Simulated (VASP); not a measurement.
## GaAs: single point with PBEsol

Crystal: GaAs.

```
Ga As
1.0
     0.01563    2.84238    2.82086
     2.84238    0.01563    2.82086
     2.85801    2.85801    0.00000
Ga As
1 1
Direct
  0.00076 0.00076 0.99924
  0.24924 0.24924 0.25076
```

This cell differs from its parent crystal: strained cell.

```yaml
Program: VASP 6.6.1
Task: single point
Functional: PBEsol
Potentials_or_basis: VASP PAW PBE potentials, release 64 (Ga_d, As)
Cutoff: 500 eV
k_mesh: 10 × 10 × 10
Occupations: gaussian, width 0.02 eV
Spin: no spin polarisation
Dipole_correction: no
Further_INCAR_settings: ALGO = Normal; EDIFF = 1e-06; NBANDS = 16
```

```yaml
Pressure: -0.3 GPa
Band_gap_on_the_k_mesh: 0.36 eV
```

Stress tensor (GPa, compression positive):
```
-0.41 -0.59  0.00
-0.59 -0.41  0.00
 0.00  0.00  0.04
```

Levels at points of the mesh, in eV from the valence-band top:
| k point | band 7 | band 8 | band 9 | band 10 | band 11 | band 12 |
| --- | --- | --- | --- | --- | --- | --- |
| (0.00, 0.00, 0.00) | -0.08 | 0.00 | 0.00 | 0.36 | 3.61 | 3.65 |
| (0.50, 0.00, 0.00) | -6.65 | -1.23 | -1.14 | 0.82 | 4.49 | 4.57 |
| (0.50, 0.50, 0.00) | -6.81 | -2.79 | -2.66 | 1.28 | 1.54 | 10.01 |
| (0.00, 0.00, 0.50) | -6.67 | -1.15 | -1.12 | 0.93 | 4.57 | 4.59 |
| (0.50, 0.00, 0.50) | -6.85 | -2.68 | -2.67 | 1.35 | 1.57 | 9.98 |

It took 2.1 min on 1 thread of Intel Xeon 8259CL, with other jobs on the host, peak memory 0.26 GiB.

Caveat: the cell differs from its parent crystal (strained cell); semilocal functionals underestimate gaps, and a narrow one can read as zero; the PAW data sets were made with another functional, which shifts forces and pressure a little. A k mesh can miss the band edges.
